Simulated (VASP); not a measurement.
# NbN (Fm-3m) in VASP: notebook

The runs below take NbN through single point, with PBE.

Program: VASP 6.6.1. These are calculated values, not measurements. Logs are shortened: lines on timing, memory, paths and dates and some standing lists are left out, and cuts for length are marked.

### Step 1. The cell of the first run

The structure is cubic, space group Fm-3m (No. 225). The conventional cell has a = 4.382 Å, b = 4.382 Å, c = 4.382 Å, α = 90.00°, β = 90.00°, γ = 90.00°. Nb (site symmetry m-3m) has 6 N at 2.19 Å within 2.9 Å. N (site symmetry m-3m) has 6 Nb at 2.19 Å within 2.9 Å.

### Step 2. Single point, PBE, collinear spin

Input file INCAR:

```
PREC = Accurate ; ENCUT = 600
EDIFF = 1E-6 ; ISMEAR = -1
SIGMA = 0.02 ; LREAL = False
LASPH = True ; NELM = 200
ALGO = Normal ; ISIF = 2
LWAVE = False ; LCHARG = False
ISPIN = 2 ; MAGMOM = 0.26 0
LORBIT = 11 ; NUPDOWN = 0.26
LMAXMIX = 4 ; GGA = PE
NBANDS = 20 ; GGA_COMPAT = False
```

Input file KPOINTS:

```
Automatic mesh
0
Gamma
  7 7 7
```

Input file POSCAR:

```
NbN
1.0
    0.0000000000      2.1910000000      2.1910000000
    2.1910000000      0.0000000000      2.1910000000
    2.1910000000      2.1910000000      0.0000000000
Nb N
1 1
Direct
    0.5000000000      0.5000000000      0.5000000000
    0.0000000000      0.0000000000      0.0000000000
```

Potentials or basis: VASP PAW PBE potentials, release 64 (Nb_sv, N).

The run is started by

```bash
> cat potpaw_PBE.64/Nb_sv/POTCAR potpaw_PBE.64/N/POTCAR > POTCAR
> mpirun -np 1 vasp_std > vasp.out
```

OUTCAR:

```text
PREC = Accurate
   ENCUT = 600
   EDIFF = 1E-6
   ISMEAR = -1
   LREAL = False
   LASPH = True
   NELM = 200
   ISIF = 2
   ISPIN = 2
   LORBIT = 11
   NUPDOWN = 0.26
   GGA = PE

 ion  position               nearest neighbor table
   1  0.500  0.500  0.500-   2 2.19   2 2.19   2 2.19   2 2.19   2 2.19   2 2.19
   2  0.000  0.000  0.000-   1 2.19   1 2.19   1 2.19   1 2.19   1 2.19   1 2.19

  LATTYP: Found a face centered cubic cell.
 ALAT       =     4.3820000000

  Lattice vectors:

 A1 = (   0.0000000000,   2.1910000000,   2.1910000000)
 A2 = (   2.1910000000,   0.0000000000,   2.1910000000)
 A3 = (   2.1910000000,   2.1910000000,   0.0000000000)

Analysis of symmetry for initial positions (statically):
=====================================================================
 Subroutine PRICEL returns:
 Original cell was already a primitive cell.

 Routine SETGRP: Setting up the symmetry group for a
 face centered cubic supercell.

 Subroutine GETGRP returns: Found 48 space group operations
 (whereof 48 operations were pure point group operations)
 out of a pool of 48 trial point group operations.

The static configuration has the point symmetry O_h .

Analysis of symmetry for dynamics (positions and initial velocities):
=====================================================================
 Subroutine PRICEL returns:
 Original cell was already a primitive cell.

 Routine SETGRP: Setting up the symmetry group for a
 face centered cubic supercell.

 Subroutine GETGRP returns: Found 48 space group operations
 (whereof 48 operations were pure point group operations)
 out of a pool of 48 trial point group operations.

The dynamic configuration has the point symmetry O_h .

Analysis of structural, dynamic, and magnetic symmetry:
=====================================================================
 Subroutine PRICEL returns:
 Original cell was already a primitive cell.

 Routine SETGRP: Setting up the symmetry group for a
 face centered cubic supercell.

 Subroutine GETGRP returns: Found 48 space group operations
 (whereof 48 operations were pure point group operations)
 out of a pool of 48 trial point group operations.

The overall configuration has the point symmetry O_h .

 Subroutine INISYM returns: Found 48 space group operations
 (whereof 48 operations are pure point group operations),
 and found     1 'primitive' translations

----------------------------------------------------------------------------------------

                                     Primitive cell

  volume of cell :      21.0357

  direct lattice vectors                    reciprocal lattice vectors
     0.000000000  2.191000000  2.191000000    -0.228206298  0.228206298  0.228206298
     2.191000000  0.000000000  2.191000000     0.228206298 -0.228206298  0.228206298
     2.191000000  2.191000000  0.000000000     0.228206298  0.228206298 -0.228206298

  length of vectors
     3.098541915  3.098541915  3.098541915     0.395264904  0.395264904  0.395264904

  position of ions in fractional coordinates (direct lattice)
     0.500000000  0.500000000  0.500000000
     0.000000000  0.000000000  0.000000000

  ion indices of the primitive-cell ions
   primitive index   ion index
                 1           1
                 2           2

----------------------------------------------------------------------------------------

 KPOINTS: Automatic mesh

Automatic generation of k-mesh.
 Grid dimensions read from file:
 generate k-points for:    7    7    7

 Generating k-lattice:

  Cartesian coordinates                     Fractional coordinates (reciprocal lattice)
    -0.032600900  0.032600900  0.032600900     0.142857143  0.000000000  0.000000000
     0.032600900 -0.032600900  0.032600900     0.000000000  0.142857143  0.000000000
     0.032600900  0.032600900 -0.032600900     0.000000000  0.000000000  0.142857143

  Length of vectors
     0.056466415  0.056466415  0.056466415

  Shift w.r.t. Gamma in fractional coordinates (k-lattice)
     0.000000000  0.000000000  0.000000000

 Subroutine IBZKPT returns following result:
 ===========================================

 Found     20 irreducible k-points:

 Following reciprocal coordinates:
            Coordinates               Weight
  0.000000  0.000000  0.000000      1.000000
  0.142857  0.000000  0.000000      8.000000
  0.285714  0.000000  0.000000      8.000000
  0.428571  0.000000  0.000000      8.000000
  0.142857  0.142857  0.000000      6.000000
  0.285714  0.142857  0.000000     24.000000
[... 12 lines left out ...]
 -0.428571  0.428571  0.142857     24.000000
 -0.285714  0.428571  0.142857     24.000000
   k-points           NKPTS =     20   k-points in BZ     NKDIM =     20   number of bands    NBANDS=     20
   number of dos      NEDOS =    301   number of ions     NIONS =      2
   total plane-waves  NPLWV =  21952
   dimension x,y,z NGX =    28 NGY =   28 NGZ =   28
   dimension x,y,z NGXF=    56 NGYF=   56 NGZF=   56
   ions per type =               1   1
   NGX,Y,Z   is equivalent  to a cutoff of  15.02, 15.02, 15.02 a.u.
   NGXF,Y,Z  is equivalent  to a cutoff of  30.05, 30.05, 30.05 a.u.
 SYSTEM =  unknown system
   PREC   = accura    normal or accurate (medium, high low for compatibility)
   ISTART =      0    job   : 0-new  1-cont  2-samecut
   ICHARG =      2    charge: 1-file 2-atom 10-const
   ISPIN  =      2    spin polarized calculation?
   LNONCOLLINEAR =      F non collinear calculations
   LSORBIT =      F    spin-orbit coupling
   LASPH  =      T    aspherical Exc in radial PAW
   ENCUT  =  600.0 eV  44.10 Ry    6.64 a.u.   6.19  6.19  6.19*2*pi/ulx,y,z
   NELM   =    200;   NELMIN=  2; NELMDL= -5     # of ELM steps
   EDIFF  = 0.1E-05   stopping-criterion for ELM
   LREAL  =      F    real-space projection
   EDIFFG = 0.1E-04   stopping-criterion for IOM
   NSW    =      0    number of steps for IOM
   IBRION =     -1    ionic relax: 0-MD 1-quasi-New 2-CG
   NFREE  =      0    steps in history (QN), initial steepest desc. (CG)
   ISIF   =      2    stress and relaxation
   ISYM   =      2    0-nonsym 1-usesym 2-fastsym
   POTIM  = 0.5000    time-step for ionic-motion
   TEBEG  =    0.0;   TEEND  =   0.0 temperature during run
   PSTRESS=    0.0 pullay stress
   NELECT =      18.0000    total number of electrons
   NUPDOWN=       0.2600    fix difference up-down
   EMIN   =  10.00;   EMAX   =-10.00  energy-range for DOS
   EFERMI =   0.00;   METHOD = LEGACY
   ISMEAR =    -1;   SIGMA  =   0.02  broadening in eV -4-tet -1-fermi 0-gaus
   EFERMI_NEDOS =   21; number of points for ismear=-14 and -15
   IALGO  =     38    algorithm
   IMIX   =      4    mixing-type and parameters
     AMIX     =   0.40;   BMIX     =  1.00
     AMIX_MAG =   1.60;   BMIX_MAG =  1.00
  volume/ion in A,a.u.               =      10.52        70.98
  Fermi-wavevector in a.u.,A,eV,Ry     =   1.554223  2.937055 32.866351  2.415609
  Thomas-Fermi vector in A             =   2.658340
   LORBIT       =     11    0 simple, 1 ext, 2 COOP (PROOUT), +10 PAW based schemes
   GGA     = PE    functional components
   LHFCALC =     F    Hartree Fock is set to
   AEXX    =    0.0000 exact exchange contribution
   IVDW    =     0    specifies the selected vdW correction
   LEPSILON=     F    determine dielectric tensor
   LRPA    =     F    only Hartree local field effects (RPA)
 spin polarized calculation
  energy-cutoff  :      600.00
  volume of cell :       21.04
 maximum number of plane-waves:       725
 NGX is ok and might be reduce to    28

 number of electron      17.9999999 magnetization       0.2600000

 Free energy of the ion-electron system (eV)
  ---------------------------------------------------
  ext. energy  EPLUGINS =         0.00000000
  ---------------------------------------------------
  free energy    TOTEN  =       -20.51745402 eV

  energy without entropy =      -20.51682907  energy(sigma->0) =      -20.51714155

 E-fermi :  13.8215     XC(G=0): -13.4232

 val. band max:       14.2009419313   @ k =   0.1429   0.1429   0.0000
 cond. band min:      13.8617782781   @ k =   0.1429   0.1429   0.0000
 fundamental gap:     -0.3391636532
 Fermi energy:        14.2260920092

 spin component 1

 k-point     1 :       0.0000    0.0000    0.0000
  band No.  band energies     occupation
      1     -42.3632      1.00000
      2     -18.0138      1.00000
      3     -18.0138      1.00000
      4     -18.0138      1.00000
      5      -3.5656      1.00000
      6      10.7604      1.00000
[... 12 lines left out ...]
     19      40.4093      0.00000
     20      40.4093      0.00000

 k-point     2 :       0.1429    0.0000    0.0000
  band No.  band energies     occupation
      1     -42.3370      1.00000
      2     -18.2331      1.00000
      3     -18.0319      1.00000
      4     -18.0319      1.00000
      5      -3.1292      1.00000
      6       9.0142      1.00000
[... 12 lines left out ...]
     19      40.5381      0.00000
     20      40.5381      0.00000

 k-point     3 :       0.2857    0.0000    0.0000
  band No.  band energies     occupation
      1     -42.2776      1.00000
      2     -18.6984      1.00000
      3     -18.0722      1.00000
      4     -18.0722      1.00000
      5      -2.0936      1.00000
      6       6.6921      1.00000
[... 12 lines left out ...]
     19      39.2537      0.00000
     20      39.2541      0.00000

 k-point     4 :       0.4286    0.0000    0.0000
  band No.  band energies     occupation
      1     -42.2294      1.00000
      2     -19.0482      1.00000
      3     -18.1042      1.00000
      4     -18.1042      1.00000
      5      -1.1339      1.00000
      6       5.1117      1.00000
[... 334 lines left out ...]
     19      35.7159      0.00000
     20      38.1287      0.00000

 k-point    19 :      -0.4286    0.4286    0.1429
  band No.  band energies     occupation
      1     -42.1843      1.00000
      2     -18.8100      1.00000
      3     -18.4487      1.00000
      4     -18.3488      1.00000
      5      -2.3850      1.00000
      6       7.6462      1.00000
[... 12 lines left out ...]
     19      34.3122      0.00000
     20      38.5666      0.00000

 k-point    20 :      -0.2857    0.4286    0.1429
  band No.  band energies     occupation
      1     -42.1801      1.00000
      2     -18.6782      1.00000
      3     -18.6525      1.00000
      4     -18.3266      1.00000
      5      -2.1329      1.00000
      6       7.0873      1.00000
[... 12 lines left out ...]
     19      33.7800      0.00000
     20      38.1528      0.00000
 Fermi energy:        13.8214578105

 spin component 2

 k-point     1 :       0.0000    0.0000    0.0000
  band No.  band energies     occupation
      1     -42.2334      1.00000
      2     -17.8675      1.00000
      3     -17.8675      1.00000
      4     -17.8675      1.00000
      5      -3.5112      1.00000
      6      10.8001      1.00000
[... 12 lines left out ...]
     19      40.5682      0.00000
     20      40.5682      0.00000

 k-point     2 :       0.1429    0.0000    0.0000
  band No.  band energies     occupation
      1     -42.2072      1.00000
      2     -18.0870      1.00000
      3     -17.8854      1.00000
      4     -17.8854      1.00000
      5      -3.0761      1.00000
      6       9.0986      1.00000
[... 12 lines left out ...]
     19      40.6739      0.00000
     20      40.6739      0.00000

 k-point     3 :       0.2857    0.0000    0.0000
  band No.  band energies     occupation
      1     -42.1480      1.00000
      2     -18.5525      1.00000
      3     -17.9253      1.00000
      4     -17.9253      1.00000
      5      -2.0444      1.00000
      6       6.7879      1.00000
[... 12 lines left out ...]
     19      39.3414      0.00000
     20      39.3422      0.00000

 k-point     4 :       0.4286    0.0000    0.0000
  band No.  band energies     occupation
      1     -42.1000      1.00000
      2     -18.9024      1.00000
      3     -17.9570      1.00000
      4     -17.9570      1.00000
      5      -1.0904      1.00000
      6       5.2143      1.00000
[... 337 lines left out ...]
 k-point    19 :      -0.4286    0.4286    0.1429
  band No.  band energies     occupation
      1     -42.0550      1.00000
      2     -18.6622      1.00000
      3     -18.3014      1.00000
      4     -18.2020      1.00000
      5      -2.3389      1.00000
      6       7.7238      1.00000
[... 12 lines left out ...]
     19      34.4655      0.00000
     20      38.6738      0.00000

 k-point    20 :      -0.2857    0.4286    0.1429
  band No.  band energies     occupation
      1     -42.0509      1.00000
      2     -18.5304      1.00000
      3     -18.5055      1.00000
      4     -18.1796      1.00000
      5      -2.0877      1.00000
      6       7.1710      1.00000
[... 12 lines left out ...]
     19      33.9160      0.00000
     20      38.2601      0.00000

------------------------ aborting loop because EDIFF is reached ----------------------------------------

  FORCE on cell =-STRESS in cart. coord.  units (eV):
  Direction    XX          YY          ZZ          XY          YZ          ZX
  --------------------------------------------------------------------------------------
  -------------------------------------------------------------------------------------
  Total        1.0614062      1.0614062      1.0614062      0.0000000     -0.0000000     -0.0000000
  in kB       80.8416297     80.8416297     80.8416297      0.0000000     -0.0000000     -0.0000000
  external PRESSURE =      80.8416297 kB  Pullay stress =       0.0000000 kB

 VOLUME and BASIS-vectors are now :
 -----------------------------------------------------------------------------
  energy-cutoff  :      600.00
  volume of cell :       21.04
      direct lattice vectors                 reciprocal lattice vectors
     0.000000000  2.191000000  2.191000000    -0.228206298  0.228206298  0.228206298
     2.191000000  0.000000000  2.191000000     0.228206298 -0.228206298  0.228206298
     2.191000000  2.191000000  0.000000000     0.228206298  0.228206298 -0.228206298

 POSITION                                       TOTAL-FORCE (eV/Angst)
 -----------------------------------------------------------------------------------
      2.19100      2.19100      2.19100         0.000000     -0.000000      0.000000
      0.00000      0.00000      0.00000        -0.000000      0.000000     -0.000000
 -----------------------------------------------------------------------------------
    total drift:                                0.000000      0.000000      0.000000

  FREE ENERGIE OF THE ION-ELECTRON SYSTEM (eV)
  ---------------------------------------------------
  free  energy   TOTEN  =       -20.5174540244 eV

  energy  without entropy=      -20.5168290748  energy(sigma->0) =      -20.51714155

 total charge

# of ion       s       p       d       tot
------------------------------------------
    1        2.153   6.060   2.445  10.658
    2        1.238   2.516   0.000   3.753
--------------------------------------------------
tot          3.390   8.576   2.445  14.411

 magnetization (x)

# of ion       s       p       d       tot
------------------------------------------
    1        0.002   0.001   0.184   0.188
    2        0.001   0.014   0.000   0.015
--------------------------------------------------
tot          0.003   0.015   0.184   0.202
```

Wall time 18 s (1 thread of Intel Xeon Platinum 8488C (Sapphire Rapids), shared host); peak memory 0.18 GiB.

What came out:

* Free energy: -20.5175 eV
* Pressure: 8.1 GPa
* Net moment: 0.26 μB per cell
* Site moments: Nb +0.19; N +0.01 μB
* Valence electrons inside the program's atomic spheres: Nb 10.66; N 3.75

Caveat: the cell stands under pressure; the total moment is fixed, so each spin has its own Fermi level and the state may be an excited one.

(Continued in part 2 of 2.)
